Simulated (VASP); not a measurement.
# LiNbO3 (R3c) in VASP: single point with r2SCAN

Aim: the single point of LiNbO3 with r2SCAN.

Program: VASP 6.6.1. These are calculated values, not measurements. Logs are shortened: lines on timing, memory, paths and dates and some standing lists are left out, and cuts for length are marked.

### Step 1. The cell of the first run

Symmetry: R3c, No. 161, trigonal system. Conventional cell: a = 5.137 Å, b = 5.137 Å, c = 13.887 Å, α = 90.00°, β = 90.00°, γ = 120.00°. Within 2.7 Å of Li (site symmetry 3) lie 6 O at 2.05 to 2.24 Å. Within 2.5 Å of Nb (site symmetry 3) lie 6 O at 1.88 to 2.14 Å. Within 2.5 Å of O (site symmetry 1) lie 2 Nb at 1.88 to 2.14 Å and 2 Li at 2.05 to 2.24 Å.

### Step 2. Single point, r2SCAN

The input, POSCAR:

```
LiNbO3
1.0
    2.5683543227      1.4828400596      4.6289689597
   -2.5683543227      1.4828400596      4.6289689597
    0.0000000000     -2.9656801192      4.6289689597
Li Nb O
2 2 6
Direct
    0.3021022725      0.3021022725      0.3021022725
    0.8021022725      0.8021022725      0.8021022725
    0.0200864405      0.0200864405      0.0200864405
    0.5200864405      0.5200864405      0.5200864405
    0.1276590004      0.3819254184      0.7394268681
    0.7394268681      0.1276590004      0.3819254184
    0.3819254184      0.7394268681      0.1276590004
    0.2394268681      0.8819254184      0.6276590004
    0.8819254184      0.6276590004      0.2394268681
    0.6276590004      0.2394268681      0.8819254184
```

The input, INCAR.step1:

```
ALGO = Normal
EDIFF = 1E-4
ENCUT = 520
GGA = PE
ISMEAR = 0
LASPH = True
LCHARG = False
LREAL = False
LWAVE = True
NBANDS = 45
NELM = 80
PREC = Accurate
SIGMA = 0.01
```

The input, INCAR.step2:

```
ALGO = Normal
EDIFF = 1E-6
ENCUT = 520
ISIF = 2
ISMEAR = 0
ISTART = 1
LASPH = True
LCHARG = False
LMIXTAU = True
LREAL = False
LWAVE = False
METAGGA = R2SCAN
NBANDS = 45
NELM = 80
PREC = Accurate
SIGMA = 0.01
```

The input, KPOINTS:

```
k-points
0
Gamma
  4 4 4
```

Potentials or basis: VASP PAW PBE potentials, release 64 (Li_sv, Nb_sv, O).

Run with:

```
$ cat potpaw_PBE.64/Li_sv/POTCAR potpaw_PBE.64/Nb_sv/POTCAR potpaw_PBE.64/O/POTCAR > POTCAR
$ cp INCAR.step1 INCAR
$ mpirun -np 1 vasp_std > vasp.out
$ cp INCAR.step2 INCAR
$ mpirun -np 1 vasp_std > vasp.out
```

OUTCAR:

```text
EDIFF = 1E-6
   ENCUT = 520
   ISIF = 2
   ISMEAR = 0
   ISTART = 1
   LASPH = True
   LREAL = False
   METAGGA = R2SCAN
   NELM = 80
   PREC = Accurate

 ion  position               nearest neighbor table
   1  0.302  0.302  0.302-   9 2.05  10 2.05   8 2.05   6 2.24   7 2.24   5 2.24
   2  0.802  0.802  0.802-   5 2.05   6 2.05   7 2.05  10 2.24   8 2.24   9 2.24
   3  0.020  0.020  0.020-   7 1.88   6 1.88   5 1.88  10 2.14   8 2.14   9 2.14
   4  0.520  0.520  0.520-   8 1.88  10 1.88   9 1.88   6 2.14   7 2.14   5 2.14
   5  0.128  0.382  0.739-   3 1.88   2 2.05   4 2.14   1 2.24
   6  0.739  0.128  0.382-   3 1.88   2 2.05   4 2.14   1 2.24
   7  0.382  0.739  0.128-   3 1.88   2 2.05   4 2.14   1 2.24
   8  0.239  0.882  0.628-   4 1.88   1 2.05   3 2.14   2 2.24
   9  0.882  0.628  0.239-   4 1.88   1 2.05   3 2.14   2 2.24
  10  0.628  0.239  0.882-   4 1.88   1 2.05   3 2.14   2 2.24

  LATTYP: Found a trigonal (rhomboedric) cell.
 ALAT       =     5.4975096361
 COS(alpha) =     0.5634762552

  Lattice vectors:

 A1 = (   2.5683543227,   1.4828400596,   4.6289689597)
 A2 = (  -2.5683543227,   1.4828400596,   4.6289689597)
 A3 = (   0.0000000000,  -2.9656801192,   4.6289689597)

Analysis of symmetry for initial positions (statically):
=====================================================================
 Subroutine PRICEL returns:
 Original cell was already a primitive cell.

 Routine SETGRP: Setting up the symmetry group for a
 trigonal (rhombohedral) supercell.

 Subroutine GETGRP returns: Found  6 space group operations
 (whereof  3 operations were pure point group operations)
 out of a pool of 12 trial point group operations.

The static configuration has the point symmetry C_3 .
 The point group associated with its full space group is C_3v.

Analysis of symmetry for dynamics (positions and initial velocities):
=====================================================================
 Subroutine PRICEL returns:
 Original cell was already a primitive cell.

 Routine SETGRP: Setting up the symmetry group for a
 trigonal (rhombohedral) supercell.

 Subroutine GETGRP returns: Found  6 space group operations
 (whereof  3 operations were pure point group operations)
 out of a pool of 12 trial point group operations.

The dynamic configuration has the point symmetry C_3 .
[... 110 lines left out ...]
   ISIF   =      2    stress and relaxation
   ISYM   =      2    0-nonsym 1-usesym 2-fastsym
   POTIM  = 0.5000    time-step for ionic-motion
   TEBEG  =    0.0;   TEEND  =   0.0 temperature during run
   PSTRESS=    0.0 pullay stress
   NELECT =      68.0000    total number of electrons
   NUPDOWN=      -1.0000    fix difference up-down
   EMIN   =  10.00;   EMAX   =-10.00  energy-range for DOS
   EFERMI =   0.00;   METHOD = LEGACY
   ISMEAR =     0;   SIGMA  =   0.01  broadening in eV -4-tet -1-fermi 0-gaus
   EFERMI_NEDOS =   21; number of points for ismear=-14 and -15
   IALGO  =     38    algorithm
   IMIX   =      4    mixing-type and parameters
     AMIX     =   0.40;   BMIX     =  1.00
     AMIX_MAG =   1.60;   BMIX_MAG =  1.00
  volume/ion in A,a.u.               =      10.58        71.38
  Fermi-wavevector in a.u.,A,eV,Ry     =   1.412916  2.670023 27.161724  1.996330
  Thomas-Fermi vector in A             =   2.534615
   LORBIT       =      0    0 simple, 1 ext, 2 COOP (PROOUT), +10 PAW based schemes
   METAGGA = R2SCAN    functional components
   LHFCALC =     F    Hartree Fock is set to
   AEXX    =    0.0000 exact exchange contribution
   IVDW    =     0    specifies the selected vdW correction
   LEPSILON=     F    determine dielectric tensor
   LRPA    =     F    only Hartree local field effects (RPA)
 non-spin polarized calculation
 Gauss-broadening in eV      SIGMA  =   0.01
  energy-cutoff  :      520.00
  volume of cell :      105.78
 maximum number of plane-waves:      2892
 NGX is ok and might be reduce to    42

 number of electron      68.0000013 magnetization

 Free energy of the ion-electron system (eV)
  ---------------------------------------------------
  ext. energy  EPLUGINS =         0.00000000
  ---------------------------------------------------
  free energy    TOTEN  =      -118.64786441 eV

  energy without entropy =     -118.64786441  energy(sigma->0) =     -118.64786441

 E-fermi :   3.3795     XC(G=0): -11.5115

 val. band max:        3.1874846418   @ k =   0.0000   0.0000   0.0000
 cond. band min:       7.2199973633   @ k =   0.5000   0.2500   0.0000
 fundamental gap:      4.0325127215
 Fermi energy:         3.3795262808

 k-point     1 :       0.0000    0.0000    0.0000
  band No.  band energies     occupation
      1     -52.6708      2.00000
      2     -52.6538      2.00000
      3     -40.6027      2.00000
      4     -40.6001      2.00000
      5     -28.2601      2.00000
      6     -28.2601      2.00000
[... 613 lines left out ...]
     44      12.3291      0.00000
     45      13.2316      0.00000

------------------------ aborting loop because EDIFF is reached ----------------------------------------

  FORCE on cell =-STRESS in cart. coord.  units (eV):
  Direction    XX          YY          ZZ          XY          YZ          ZX
  --------------------------------------------------------------------------------------
  -------------------------------------------------------------------------------------
  Total       -0.0704681     -0.0704681     -0.0993923      0.0000000      0.0000000      0.0000000
  in kB       -1.0673776     -1.0673776     -1.5054919      0.0000000      0.0000000      0.0000000
  external PRESSURE =      -1.2134157 kB  Pullay stress =       0.0000000 kB

 VOLUME and BASIS-vectors are now :
 -----------------------------------------------------------------------------
  energy-cutoff  :      520.00
  volume of cell :      105.78
      direct lattice vectors                 reciprocal lattice vectors
     2.568354323  1.482840060  4.628968960     0.194677189  0.112396927  0.072010276
    -2.568354323  1.482840060  4.628968960    -0.194677189  0.112396927  0.072010276
     0.000000000 -2.965680119  4.628968960     0.000000000 -0.224793855  0.072010276

 POSITION                                       TOTAL-FORCE (eV/Angst)
 -----------------------------------------------------------------------------------
      0.00000      0.00000      4.19527        -0.000000      0.000000      0.049708
      0.00000      0.00000     11.13872        -0.000000      0.000000      0.049708
      0.00000      0.00000      0.27894        -0.000000     -0.000000     -0.057470
      0.00000      0.00000      7.22239        -0.000000     -0.000000     -0.057470
     -0.65305     -1.43727      5.78163        -0.011092      0.021219      0.002587
      1.57124      0.15308      5.78163        -0.012831     -0.020215      0.002587
     -0.91819      1.28419      5.78163         0.023922     -0.001004      0.002587
     -1.65016     -0.19865      8.09612        -0.023922     -0.001004      0.002587
      0.65305      1.52841      8.09612         0.011092      0.021219      0.002587
      0.99712     -1.32976      8.09612         0.012831     -0.020215      0.002587
 -----------------------------------------------------------------------------------
    total drift:                               -0.000000      0.000001      0.096341

  FREE ENERGIE OF THE ION-ELECTRON SYSTEM (eV)
  ---------------------------------------------------
  free  energy   TOTEN  =      -118.6478644129 eV

  energy  without entropy=     -118.6478644129  energy(sigma->0) =     -118.64786441
```

OUTCAR.step1:

```text
EDIFF = 1E-4
   ENCUT = 520
   GGA = PE
   ISMEAR = 0
[... 866 lines left out ...]
     -0.91819      1.28419      5.78163         0.108107      0.029356      0.042728
     -1.65016     -0.19865      8.09612        -0.108107      0.029356      0.042728
      0.65305      1.52841      8.09612         0.079476      0.078945      0.042728
      0.99712     -1.32976      8.09612         0.028631     -0.108301      0.042728
 -----------------------------------------------------------------------------------
    total drift:                               -0.000000      0.000001     -0.000735

  FREE ENERGIE OF THE ION-ELECTRON SYSTEM (eV)
  ---------------------------------------------------
  free  energy   TOTEN  =       -80.0066647566 eV

  energy  without entropy=      -80.0066647566  energy(sigma->0) =      -80.00666476
```

Run time: 4.3 min. Hardware: 1 thread of AMD EPYC 9R45 (Zen 5), shared host; peak memory 0.28 GiB.

Results:

```yaml
Free_energy: -118.6479 eV
Largest_force: 0.057 eV/Å
Band_gap_on_the_k_mesh: 4.03 eV (least direct gap 4.08 eV)
```

Forces on the atoms (eV/Å):
```
Li   0.000  0.000  0.050
Li   0.000  0.000  0.050
Nb   0.000  0.000 -0.057
Nb   0.000  0.000 -0.057
O   -0.011  0.021  0.003
O   -0.013 -0.020  0.003
O    0.024 -0.001  0.003
O   -0.024 -0.001  0.003
O    0.011  0.021  0.003
O    0.013 -0.020  0.003
```

Caveat: the cutoff is under 1.25 times the usual one of these potentials, so pressure, stress and relaxed cells hold a basis-set (Pulay) error; the PAW data sets were made with another functional, which shifts forces and pressure a little. A k mesh can miss the band edges.
